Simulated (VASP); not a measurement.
Here is a VASP 6.6.1 calculation.

The input INCAR:

```
PREC = Accurate ; ENCUT = 520
EDIFF = 1E-6 ; ISMEAR = -1
SIGMA = 0.01 ; LREAL = Auto
LASPH = True ; NELM = 200
ALGO = Normal ; ISIF = 2
LWAVE = False ; LCHARG = True
ISPIN = 2 ; MAGMOM = 0 0 0 0 0 0 0 0 0 0 0 0 0 0 0 0 0.01 0.09 0 0.02 0 0.01 0.01 0.06 0.03 0.15 0.12 0.2 0 0.01 0.01 0.01 0.02 0.04 0 0.01 0.04 0 0.1
LORBIT = 11 ; NUPDOWN = 1.0
GGA = PE ; LELF = True
LVHAR = True ; NBANDS = 124
NELECT = 191.0 ; GGA_COMPAT = False
```

Contents of KPOINTS:

```
regular mesh
0
Gamma
  1 1 1
```

File POSCAR:

```
Al15ClO23
1.0
    2.4039417622      1.3879164235      4.3742070937
   -4.8078835245      2.7758328471      8.7484141875
    0.0000000000     -5.5516656942      8.7484141875
Al O Cl
15 23 1
Direct
    0.6963272037      0.3354077824      0.3216505239
    0.1446347162      0.0746499196      0.0780027627
    0.3642488771      0.1696381960      0.1741416719
    0.6454352867      0.3235544873      0.8247226225
    0.8512123994      0.4261103935      0.9271257110
    0.1237554313      0.0659820094      0.5789739204
    0.3469923225      0.1656651829      0.6902532807
    0.6482775777      0.8196236626      0.3291446945
    0.8501860501      0.9258066020      0.4282244860
    0.1490730806      0.5660596892      0.0854052723
    0.3498767452      0.6795659670      0.1746438287
    0.6510700991      0.8196184424      0.8246616600
    0.8510002741      0.9196399337      0.9322747485
    0.1787687001      0.5657290383      0.5682696195
    0.3580597889      0.6688154680      0.6807281078
    0.4415611602      0.0247223660      0.3780245064
    0.9444329714      0.1250556292      0.2791952580
    0.0877877806      0.3685550598      0.2019798145
    0.7556082371      0.2180929705      0.0273031685
    0.5688471338      0.4736724690      0.1222946586
    0.4445922765      0.0215807953      0.8815158951
    0.9400027512      0.1206692473      0.7816819667
    0.0558202910      0.3708957238      0.7253320007
    0.7341761118      0.2011464143      0.5360794122
    0.2543612349      0.2723844794      0.9700247310
    0.5202624290      0.4745301112      0.6446962536
    0.4331418789      0.5344210009      0.3686669834
    0.9521456715      0.6456831991      0.2571193870
    0.0568948374      0.8786519516      0.2232775829
    0.7529976786      0.7206872421      0.0299780457
    0.2483952577      0.7779537072      0.4743113139
    0.5584102585      0.9708204431      0.1271310368
    0.4446278385      0.5269910012      0.8803366544
    0.9351100171      0.6245005150      0.7817917523
    0.0519199452      0.8681913334      0.7261758394
    0.7558989572      0.7178447460      0.5291787225
    0.2539293998      0.7806169162      0.9677756296
    0.5402986837      0.9687982150      0.6288475565
    0.1793747734      0.3192438896      0.4530861294
```

Potentials or basis: VASP PAW PBE potentials, release 64 (Al, O, Cl).

The run is started by

```sh
$ cat potpaw_PBE.64/Al/POTCAR potpaw_PBE.64/O/POTCAR potpaw_PBE.64/Cl/POTCAR > POTCAR
$ mpirun -np 1 vasp_gam > vasp.out
```

Task: Predict the largest force.

Result: 0.938 eV/Å.

Forces in eV/Å, atoms in the order of the input:
```
Al  -0.091 -0.021 -0.057
Al  -0.015  0.041 -0.090
Al   0.125  0.089 -0.001
Al   0.005 -0.034 -0.053
Al   0.023  0.031  0.032
Al   0.148 -0.034  0.011
Al   0.045 -0.120 -0.006
Al   0.250 -0.096 -0.108
Al   0.132 -0.129  0.006
Al  -0.302  0.021  0.195
Al  -0.172  0.044 -0.062
Al  -0.057 -0.133 -0.128
Al   0.186 -0.086  0.081
Al  -0.068  0.057 -0.017
Al  -0.013  0.133  0.000
O    0.149 -0.361  0.034
O   -0.274  0.363  0.099
O    0.400 -0.375 -0.075
O    0.342 -0.671  0.020
O   -0.105  0.342  0.035
O    0.185 -0.351  0.060
O   -0.264  0.385  0.052
O    0.352 -0.302 -0.159
O    0.447 -0.630 -0.047
O   -0.365  0.661  0.012
O   -0.376  0.331 -0.024
O    0.003 -0.311 -0.058
O   -0.101  0.018  0.101
O    0.144 -0.374  0.094
O    0.360 -0.653 -0.043
O   -0.441  0.670  0.028
O   -0.322  0.442 -0.017
O    0.313 -0.430  0.017
O   -0.204  0.381  0.092
O    0.200 -0.336 -0.041
O    0.351 -0.641  0.005
O   -0.313  0.884 -0.022
O   -0.181  0.408 -0.048
Cl  -0.493  0.788  0.082
```

Caveat: the k points lie up to 1.22 Å⁻¹ apart, too coarse for converged energies, forces and pressures; the cell carries a net charge on a neutralising background, which shifts energy and pressure; the total moment is fixed, so each spin has its own Fermi level and the state may be an excited one.

Timing: the PBE single point behind this (39 atoms in its input) took 12 min of wall time on one MPI rank of Intel Xeon (Emerald Rapids). The host was shared, so the time is rough.
